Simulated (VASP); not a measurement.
Zn:

```
Zn
1.0
     2.66480    0.00000    0.00000
    -1.33240    2.30778    0.00000
     0.00000    0.00000    4.94670
Zn
2
Direct
  0.33333 0.66667 0.25000
  0.66667 0.33333 0.75000
```

```yaml
Program: VASP 6.6.1
Task: relaxation of cell and atoms
Functional: PBEsol
Potentials_or_basis: VASP PAW PBE potentials, release 64 (Zn)
Cutoff: 500 eV
k_mesh: 9 × 9 × 4
Occupations: gaussian, width 0.1 eV
Spin: no spin polarisation
```

At the start: pressure -5.1 GPa; volume 15.21 Å³/atom.

Task: How do energy, volume and symmetry change on relaxing?

Result: Over 9 steps the energy falls by 25.8 meV/atom and the volume is 14.10 Å³/atom (-7.3 %); space group P6_3/mmc (No. 194, to 0.1 Å) before and after.

The path:
```tsv
step	energy change (eV)	largest force (eV/Å)	pressure (GPa)	volume (Å³)
1	0.0000	0.0000	-5.07	30.42
2	-0.0364	0.0000	0.05	28.35
3	-0.0364	0.0000	0.14	28.33
4	-0.0455	0.0000	0.56	28.13
5	-0.0450	0.0000	2.15	27.52
6	-0.0465	0.0000	1.82	27.65
7	-0.0503	0.0000	1.13	27.90
8	-0.0513	0.0000	-0.40	28.36
9	-0.0516	0.0000	0.02	28.21
```

Final structure:
```
Zn
1.0
     2.63920    0.00000    0.00000
    -1.31960    2.28562    0.00000
     0.00000    0.00000    4.67652
Zn
2
Direct
  0.33333 0.66667 0.25000
  0.66667 0.33333 0.75000
```

Caveat: the PAW data sets were made with another functional, which shifts forces and pressure a little.

Time and hardware: the PBEsol cell relaxation behind this (2 atoms in its input) took 92 s on one MPI rank of Intel Xeon 8481C. The command was `mpirun -np 1 vasp_std > vasp.out`. The host was shared with other jobs, which can slow a run.
